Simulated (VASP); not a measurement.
Here is a VASP 6.6.1 calculation.

File INCAR:

```
SYSTEM = Tl3SeF
PREC = Accurate
ENCUT = 600
EDIFF = 1E-6
ISMEAR = 0
SIGMA = 0.05
LREAL = .FALSE.
LASPH = .TRUE.
NELM = 120
ALGO = Normal
ISIF = 2
LWAVE = .FALSE.
LCHARG = .FALSE.
GGA = CA
NBANDS = 34
GGA_COMPAT = .FALSE.
```

KPOINTS

```
Automatic mesh
0
G
  4 4 4
  0 0 0
```

Contents of POSCAR:

```
Tl3SeF
1.0
    5.5638060507      0.0000000000      0.0000000000
    0.0000000000      5.5638060507      0.0000000000
    0.0000000000      0.0000000000      5.5638060507
Se F Tl
1 1 3
Direct
    0.0000000000      0.0000000000      0.0000000000
    0.5000000000      0.5000000000      0.5000000000
    0.5000000000      0.5000000000      0.0000000000
    0.5000000000      0.0000000000      0.5000000000
    0.0000000000      0.5000000000      0.5000000000
```

Potentials or basis: VASP PAW LDA potentials, release 64 (Se, F, Tl_d).

Run with:

```sh
$ cat potpaw_LDA.64/Se/POTCAR potpaw_LDA.64/F/POTCAR potpaw_LDA.64/Tl_d/POTCAR > POTCAR
$ mpirun -np 1 vasp_std > vasp.out
```

(1) What does it give for the pressure?

(2) What does it give for the band gap on the k mesh?

## Answers

(1) -5.9 GPa.

(2) 0.28 eV (least direct gap 0.64 eV).

Caveat: the cell stands under tension; spin-orbit coupling is left out, which moves the levels of the heavy elements.

Run time: the LDA single point behind this (5 atoms in its input) took 61 s of wall time on one MPI rank of Intel Xeon (Emerald Rapids). The host was shared with other jobs, which can slow a run.
